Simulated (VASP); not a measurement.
# CdTe (F-43m) in VASP: single point with PBE+D3(BJ)

Aim: the single point of CdTe with PBE+D3(BJ).

Program: VASP 6.6.1. These are calculated values, not measurements. Logs are shortened: lines on timing, memory, paths and dates and some standing lists are left out, and cuts for length are marked.

### 1 The cell of the first run

It takes space group F-43m (No. 216, cubic). Conventional cell: a = 6.517 Å, b = 6.517 Å, c = 6.517 Å, α = 90.00°, β = 90.00°, γ = 90.00°. Within 3.7 Å of Cd (site symmetry -43m) lie 4 Te at 2.82 Å. Te (site symmetry -43m) has 4 Cd at 2.82 Å within 3.7 Å.

### 2 Single point, PBE+D3(BJ)

INCAR

```
SYSTEM = CdTe
PREC = Accurate
ENCUT = 500
EDIFF = 1E-6
ISMEAR = 0
SIGMA = 0.02
LREAL = .False.
LASPH = .True.
NELM = 120
ALGO = Normal
ISIF = 2
LWAVE = .False.
LCHARG = .False.
GGA = PE
IVDW = 12
NBANDS = 16
GGA_COMPAT = .False.
```

KPOINTS

```
Automatic mesh
0
Gamma
  8 8 8
  0 0 0
```

POSCAR

```
CdTe
1.0
    0.0000000000      3.2586502737      3.2586502737
    3.2586502737      0.0000000000      3.2586502737
    3.2586502737      3.2586502737      0.0000000000
Cd Te
1 1
Direct
    0.0000000000      0.0000000000      0.0000000000
    0.2500000000      0.2500000000      0.2500000000
```

Potentials or basis: VASP PAW PBE potentials, release 64 (Cd, Te).

Run with:

```
cat potpaw_PBE.64/Cd/POTCAR potpaw_PBE.64/Te/POTCAR > POTCAR
mpirun -np 1 vasp_std > vasp.out
```

OUTCAR:

```text
SYSTEM = CdTe
   PREC = Accurate
   ENCUT = 500
   EDIFF = 1E-6
   ISMEAR = 0
   LREAL = .False.
   LASPH = .True.
   NELM = 120
   ISIF = 2
   GGA = PE
   IVDW = 12
 IVDW          = 12

 ion  position               nearest neighbor table
   1  0.000  0.000  0.000-   2 2.82   2 2.82   2 2.82   2 2.82
   2  0.250  0.250  0.250-   1 2.82   1 2.82   1 2.82   1 2.82

  LATTYP: Found a face centered cubic cell.
 ALAT       =     6.5173005474

  Lattice vectors:

 A1 = (   0.0000000000,   3.2586502737,   3.2586502737)
 A2 = (   3.2586502737,   0.0000000000,   3.2586502737)
 A3 = (   3.2586502737,   3.2586502737,   0.0000000000)

Analysis of symmetry for initial positions (statically):
=====================================================================
 Subroutine PRICEL returns:
 Original cell was already a primitive cell.

 Routine SETGRP: Setting up the symmetry group for a
 face centered cubic supercell.

 Subroutine GETGRP returns: Found 24 space group operations
 (whereof 24 operations were pure point group operations)
 out of a pool of 48 trial point group operations.

The static configuration has the point symmetry T_d .

Analysis of symmetry for dynamics (positions and initial velocities):
=====================================================================
 Subroutine PRICEL returns:
 Original cell was already a primitive cell.

 Routine SETGRP: Setting up the symmetry group for a
 face centered cubic supercell.

 Subroutine GETGRP returns: Found 24 space group operations
 (whereof 24 operations were pure point group operations)
 out of a pool of 48 trial point group operations.

The dynamic configuration has the point symmetry T_d .

 Subroutine INISYM returns: Found 24 space group operations
 (whereof 24 operations are pure point group operations),
 and found     1 'primitive' translations

----------------------------------------------------------------------------------------

                                     Primitive cell

  volume of cell :      69.2059

  direct lattice vectors                    reciprocal lattice vectors
     0.000000000  3.258650274  3.258650274    -0.153437760  0.153437760  0.153437760
     3.258650274  0.000000000  3.258650274     0.153437760 -0.153437760  0.153437760
     3.258650274  3.258650274  0.000000000     0.153437760  0.153437760 -0.153437760

  length of vectors
     4.608427412  4.608427412  4.608427412     0.265761997  0.265761997  0.265761997

  position of ions in fractional coordinates (direct lattice)
     0.000000000  0.000000000  0.000000000
     0.250000000  0.250000000  0.250000000

  ion indices of the primitive-cell ions
   primitive index   ion index
                 1           1
                 2           2

----------------------------------------------------------------------------------------

 KPOINTS: Automatic mesh

Automatic generation of k-mesh.
 Grid dimensions read from file:
 generate k-points for:    8    8    8

 Generating k-lattice:

  Cartesian coordinates                     Fractional coordinates (reciprocal lattice)
    -0.019179720  0.019179720  0.019179720     0.125000000  0.000000000  0.000000000
     0.019179720 -0.019179720  0.019179720     0.000000000  0.125000000  0.000000000
     0.019179720  0.019179720 -0.019179720     0.000000000  0.000000000  0.125000000

  Length of vectors
     0.033220250  0.033220250  0.033220250

  Shift w.r.t. Gamma in fractional coordinates (k-lattice)
     0.000000000  0.000000000  0.000000000

 Subroutine IBZKPT returns following result:
 ===========================================

 Found     29 irreducible k-points:

 Following reciprocal coordinates:
            Coordinates               Weight
  0.000000  0.000000  0.000000      1.000000
  0.125000  0.000000  0.000000      8.000000
  0.250000  0.000000  0.000000      8.000000
  0.375000  0.000000  0.000000      8.000000
  0.500000  0.000000  0.000000      4.000000
  0.125000  0.125000  0.000000      6.000000
[... 16 lines left out ...]
  0.500000  0.250000  0.125000     48.000000
 -0.375000  0.250000  0.125000     24.000000
 [... further k-points ...]
   k-points           NKPTS =     29   k-points in BZ     NKDIM =     29   number of bands    NBANDS=     16
   number of dos      NEDOS =    301   number of ions     NIONS =      2
   total plane-waves  NPLWV =  46656
   dimension x,y,z NGX =    36 NGY =   36 NGZ =   36
   dimension x,y,z NGXF=    72 NGYF=   72 NGZF=   72
   ions per type =               1   1
   NGX,Y,Z   is equivalent  to a cutoff of  12.99, 12.99, 12.99 a.u.
   NGXF,Y,Z  is equivalent  to a cutoff of  25.97, 25.97, 25.97 a.u.
 SYSTEM =  CdTe
   PREC   = accura    normal or accurate (medium, high low for compatibility)
   ISTART =      0    job   : 0-new  1-cont  2-samecut
   ICHARG =      2    charge: 1-file 2-atom 10-const
   ISPIN  =      1    spin polarized calculation?
   LNONCOLLINEAR =      F non collinear calculations
   LSORBIT =      F    spin-orbit coupling
   LASPH  =      T    aspherical Exc in radial PAW
   ENCUT  =  500.0 eV  36.75 Ry    6.06 a.u.   8.40  8.40  8.40*2*pi/ulx,y,z
   NELM   =    120;   NELMIN=  2; NELMDL= -5     # of ELM steps
   EDIFF  = 0.1E-05   stopping-criterion for ELM
   LREAL  =      F    real-space projection
   EDIFFG = 0.1E-04   stopping-criterion for IOM
   NSW    =      0    number of steps for IOM
   IBRION =     -1    ionic relax: 0-MD 1-quasi-New 2-CG
   NFREE  =      0    steps in history (QN), initial steepest desc. (CG)
   ISIF   =      2    stress and relaxation
   ISYM   =      2    0-nonsym 1-usesym 2-fastsym
   POTIM  = 0.5000    time-step for ionic-motion
   TEBEG  =    0.0;   TEEND  =   0.0 temperature during run
   PSTRESS=    0.0 pullay stress
   NELECT =      18.0000    total number of electrons
   NUPDOWN=      -1.0000    fix difference up-down
   EMIN   =  10.00;   EMAX   =-10.00  energy-range for DOS
   EFERMI =   0.00;   METHOD = LEGACY
   ISMEAR =     0;   SIGMA  =   0.02  broadening in eV -4-tet -1-fermi 0-gaus
   EFERMI_NEDOS =   21; number of points for ismear=-14 and -15
   IALGO  =     38    algorithm
   IMIX   =      4    mixing-type and parameters
     AMIX     =   0.40;   BMIX     =  1.00
     AMIX_MAG =   1.60;   BMIX_MAG =  1.00
  volume/ion in A,a.u.               =      34.60       233.51
  Fermi-wavevector in a.u.,A,eV,Ry     =   1.045004  1.974771 14.858013  1.092033
  Thomas-Fermi vector in A             =   2.179781
   LORBIT       =      0    0 simple, 1 ext, 2 COOP (PROOUT), +10 PAW based schemes
   GGA     = PE    functional components
   LHFCALC =     F    Hartree Fock is set to
   AEXX    =    0.0000 exact exchange contribution
   IVDW    =    12    specifies the selected vdW correction
   LEPSILON=     F    determine dielectric tensor
   LRPA    =     F    only Hartree local field effects (RPA)
 non-spin polarized calculation
 Gauss-broadening in eV      SIGMA  =   0.02
  energy-cutoff  :      500.00
  volume of cell :       69.21
 maximum number of plane-waves:      1807
 NGX is ok and might be reduce to    36

 number of electron      18.0000001 magnetization

 Free energy of the ion-electron system (eV)
  ---------------------------------------------------
  ext. energy  EPLUGINS =         0.00000000
  ---------------------------------------------------
  free energy    TOTEN  =        -4.79199557 eV

  energy without entropy =       -4.79199557  energy(sigma->0) =       -4.79199557

 E-fermi :   2.3067     XC(G=0):  -8.5107

 val. band max:        2.1952876298   @ k =   0.0000   0.0000   0.0000
 cond. band min:       2.9160394872   @ k =   0.0000   0.0000   0.0000
 fundamental gap:      0.7207518574
 Fermi energy:         2.3067168954

 k-point     1 :       0.0000    0.0000    0.0000
  band No.  band energies     occupation
      1      -8.8834      2.00000
      2      -6.0335      2.00000
      3      -6.0335      2.00000
      4      -6.0335      2.00000
      5      -5.7852      2.00000
      6      -5.7852      2.00000
[... 8 lines left out ...]
     15      11.5241      0.00000
     16      11.5241      0.00000

 k-point     2 :       0.1250    0.0000    0.0000
  band No.  band energies     occupation
      1      -8.8273      2.00000
      2      -6.0229      2.00000
      3      -6.0229      2.00000
      4      -5.9886      2.00000
      5      -5.7860      2.00000
      6      -5.7860      2.00000
[... 8 lines left out ...]
     15      10.8350      0.00000
     16      10.8350      0.00000

 k-point     3 :       0.2500    0.0000    0.0000
  band No.  band energies     occupation
      1      -8.6916      2.00000
      2      -5.9995      2.00000
      3      -5.9995      2.00000
      4      -5.8396      2.00000
      5      -5.7855      2.00000
      6      -5.7855      2.00000
[... 8 lines left out ...]
     15      10.6329      0.00000
     16      10.6329      0.00000

 k-point     4 :       0.3750    0.0000    0.0000
  band No.  band energies     occupation
      1      -8.5573      2.00000
      2      -5.9799      2.00000
      3      -5.9799      2.00000
      4      -5.7803      2.00000
      5      -5.7803      2.00000
      6      -5.5968      2.00000
[... 8 lines left out ...]
     15      11.4192      0.00000
     16      11.4192      0.00000

 k-point     5 :       0.5000    0.0000    0.0000
  band No.  band energies     occupation
      1      -8.5028      2.00000
      2      -5.9732      2.00000
      3      -5.9732      2.00000
      4      -5.7766      2.00000
      5      -5.7766      2.00000
      6      -5.4464      2.00000
[... 8 lines left out ...]
     15      12.4656      0.00000
     16      12.4656      0.00000

 k-point     6 :       0.1250    0.1250    0.0000
  band No.  band energies     occupation
      1      -8.8088      2.00000
      2      -6.0127      2.00000
      3      -6.0127      2.00000
      4      -5.9876      2.00000
      5      -5.7911      2.00000
      6      -5.7809      2.00000
[... 8 lines left out ...]
     15      10.7351      0.00000
     16      11.6593      0.00000

 k-point     7 :       0.2500    0.1250    0.0000
  band No.  band energies     occupation
      1      -8.6999      2.00000
      2      -5.9952      2.00000
      3      -5.9881      2.00000
      4      -5.8842      2.00000
      5      -5.7869      2.00000
      6      -5.7773      2.00000
[... 8 lines left out ...]
     15      11.4645      0.00000
     16      11.5293      0.00000

 k-point     8 :       0.3750    0.1250    0.0000
  band No.  band energies     occupation
      1      -8.5659      2.00000
      2      -5.9766      2.00000
      3      -5.9663      2.00000
      4      -5.8065      2.00000
      5      -5.7739      2.00000
      6      -5.6390      2.00000
[... 8 lines left out ...]
     15      11.3843      0.00000
     16      11.9699      0.00000

 k-point     9 :       0.5000    0.1250    0.0000
  band No.  band energies     occupation
      1      -8.4862      2.00000
      2      -5.9657      2.00000
      3      -5.9586      2.00000
      4      -5.7904      2.00000
      5      -5.7750      2.00000
      6      -5.4326      2.00000
[... 8 lines left out ...]
     15      11.9939      0.00000
     16      12.5102      0.00000
[... 172 lines left out ...]
 k-point    19 :       0.5000    0.3750    0.0000
  band No.  band energies     occupation
      1      -8.4044      2.00000
      2      -5.9067      2.00000
      3      -5.8907      2.00000
      4      -5.8569      2.00000
      5      -5.7611      2.00000
      6      -5.3405      2.00000
[... 8 lines left out ...]
     15      12.9125      0.00000
     16      13.6083      0.00000

 k-point    20 :      -0.3750    0.3750    0.0000
  band No.  band energies     occupation
      1      -8.3979      2.00000
      2      -5.9248      2.00000
      3      -5.9017      2.00000
      4      -5.8286      2.00000
      5      -5.7720      2.00000
      6      -5.2710      2.00000
[... 8 lines left out ...]
     15      11.8049      0.00000
     16      14.4713      0.00000

 k-point    21 :       0.5000    0.5000    0.0000
  band No.  band energies     occupation
      1      -8.3870      2.00000
      2      -5.8826      2.00000
      3      -5.8781      2.00000
      4      -5.8781      2.00000
      5      -5.7559      2.00000
      6      -5.3128      2.00000
[... 8 lines left out ...]
     15      12.9777      0.00000
     16      13.7020      0.00000

 k-point    22 :       0.3750    0.2500    0.1250
  band No.  band energies     occupation
      1      -8.5924      2.00000
      2      -5.9727      2.00000
      3      -5.9614      2.00000
      4      -5.8291      2.00000
      5      -5.7759      2.00000
      6      -5.6991      2.00000
[... 8 lines left out ...]
     15      11.9587      0.00000
     16      12.5893      0.00000

 k-point    23 :       0.5000    0.2500    0.1250
  band No.  band energies     occupation
      1      -8.4876      2.00000
      2      -5.9539      2.00000
      3      -5.9444      2.00000
      4      -5.8109      2.00000
      5      -5.7757      2.00000
      6      -5.4842      2.00000
[... 8 lines left out ...]
     15      12.1372      0.00000
     16      12.8686      0.00000

 k-point    24 :      -0.3750    0.2500    0.1250
  band No.  band energies     occupation
      1      -8.4454      2.00000
      2      -5.9490      2.00000
      3      -5.9374      2.00000
      4      -5.7997      2.00000
      5      -5.7798      2.00000
      6      -5.3552      2.00000
[... 8 lines left out ...]
     15      12.2895      0.00000
     16      12.7717      0.00000

 [... further k-points ...]

------------------------ aborting loop because EDIFF is reached ----------------------------------------

 Edisp (eV)   -0.67047

 E8    (eV) :    -0.3008

  FORCE on cell =-STRESS in cart. coord.  units (eV):
  Direction    XX          YY          ZZ          XY          YZ          ZX
  --------------------------------------------------------------------------------------
  -------------------------------------------------------------------------------------
  Total       0.05216     0.05216     0.05216     0.00000    -0.00000    -0.00000
  in kB       1.20746     1.20746     1.20746     0.00000    -0.00000    -0.00000
  external pressure =        1.21 kB  Pullay stress =        0.00 kB

 VOLUME and BASIS-vectors are now :
 -----------------------------------------------------------------------------
  energy-cutoff  :      500.00
  volume of cell :       69.21
      direct lattice vectors                 reciprocal lattice vectors
     0.000000000  3.258650274  3.258650274    -0.153437760  0.153437760  0.153437760
     3.258650274  0.000000000  3.258650274     0.153437760 -0.153437760  0.153437760
     3.258650274  3.258650274  0.000000000     0.153437760  0.153437760 -0.153437760

 POSITION                                       TOTAL-FORCE (eV/Angst)
 -----------------------------------------------------------------------------------
      0.00000      0.00000      0.00000        -0.000000      0.000000      0.000000
      1.62933      1.62933      1.62933         0.000000     -0.000000     -0.000000
 -----------------------------------------------------------------------------------
    total drift:                                0.000000      0.000000      0.000000

  FREE ENERGIE OF THE ION-ELECTRON SYSTEM (eV)
  ---------------------------------------------------
  free  energy   TOTEN  =        -5.4624611345 eV

  energy  without entropy=       -5.4624611345  energy(sigma->0) =       -5.46246113
```

Wall time 24 s (1 thread of Intel Xeon (Emerald Rapids), shared host); peak memory 0.22 GiB.

What came out:

```yaml
Free_energy: -5.4625 eV
Pressure: 0.1 GPa
Band_gap_on_the_k_mesh: 0.72 eV
Dispersion_energy_per_atom: -0.335 eV
```

Caveat: semilocal functionals underestimate gaps, and a narrow one can read as zero; spin-orbit coupling is left out, which moves the levels of the heavy elements.
